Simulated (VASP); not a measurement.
Sn2TeSe: single point with PBE

Crystal: Sn2TeSe.

```
Se Sn Te
1.0
     4.38098    0.00000    0.00000
     0.00000    4.38098    0.00000
     0.00000    0.00000    6.22622
Se Sn Te
1 2 1
Direct
  0.00000 0.00000 0.00000
  0.00000 0.00000 0.50000
  0.50000 0.50000 0.00000
  0.50000 0.50000 0.50000
```

```
Program                : VASP 6.6.1
Task                   : single point
Functional             : PBE
Potentials or basis    : VASP PAW PBE potentials, release 64 (Se, Sn_d, Te)
Cutoff                 : 500 eV
k mesh                 : 4 × 4 × 4
Occupations            : fermi-dirac, width 0.02 eV
Spin                   : collinear spin, zero start
Starting moments       : [0.0, 0.0, 0.0, 0.0] μB
Dipole correction      : no
Further INCAR settings : ALGO = Normal; EDIFF = 1e-06; NBANDS = 32
```

| Item | Value |
| --- | --- |
| Pressure | 0.7 GPa |
| Band gap on the k mesh | 0.11 eV |
| Net moment | 0.00 μB per cell |
| Valence electrons inside the program's atomic spheres | Se 3.76; Sn 12.08, 12.03; Te 3.40 |

Stress tensor (GPa, compression positive):
```
0.79 0.00 0.00
0.00 0.79 0.00
0.00 0.00 0.39
```

Levels at points of the mesh, in eV from the valence-band top:
Spin up:
```tsv
k point	band 17	band 18	band 19	band 20	band 21	band 22	band 23	band 24
(0.00, 0.00, 0.00)	-3.82	-2.36	-2.36	-2.31	2.36	3.31	3.49	3.49
(0.50, 0.00, 0.00)	-2.28	-2.12	-1.17	-0.91	0.76	0.91	0.93	1.36
(0.50, 0.50, 0.00)	-3.91	-3.83	-3.83	-3.69	2.40	2.40	4.16	4.51
(0.00, 0.00, 0.50)	-3.09	-3.09	-2.21	-2.00	1.68	1.88	2.91	3.62
(0.50, 0.00, 0.50)	-2.02	-1.95	-0.61	0.00	0.11	0.14	0.35	0.38
(0.50, 0.50, 0.50)	-4.64	-4.64	-1.34	-0.80	0.78	0.99	3.81	3.81
```
Spin down:
| k point | band 18 | band 19 | band 20 | band 21 | band 22 | band 23 |
| --- | --- | --- | --- | --- | --- | --- |
| (0.00, 0.00, 0.00) | -2.36 | -2.36 | -2.31 | 2.36 | 3.31 | 3.49 |
| (0.50, 0.00, 0.00) | -2.12 | -1.17 | -0.91 | 0.76 | 0.91 | 0.93 |
| (0.50, 0.50, 0.00) | -3.83 | -3.83 | -3.69 | 2.40 | 2.40 | 4.16 |
| (0.00, 0.00, 0.50) | -3.09 | -2.21 | -2.00 | 1.68 | 1.88 | 2.91 |
| (0.50, 0.00, 0.50) | -1.95 | -0.61 | 0.00 | 0.11 | 0.14 | 0.35 |
| (0.50, 0.50, 0.50) | -4.64 | -1.34 | -0.80 | 0.78 | 0.99 | 3.81 |

It took 57 s on 1 thread of Intel Xeon 8481C (shared host), peak memory 0.31 GiB.

Caveat: semilocal functionals underestimate gaps, and a narrow one can read as zero; spin-orbit coupling is left out, which moves the levels of the heavy elements. A k mesh can miss the band edges.
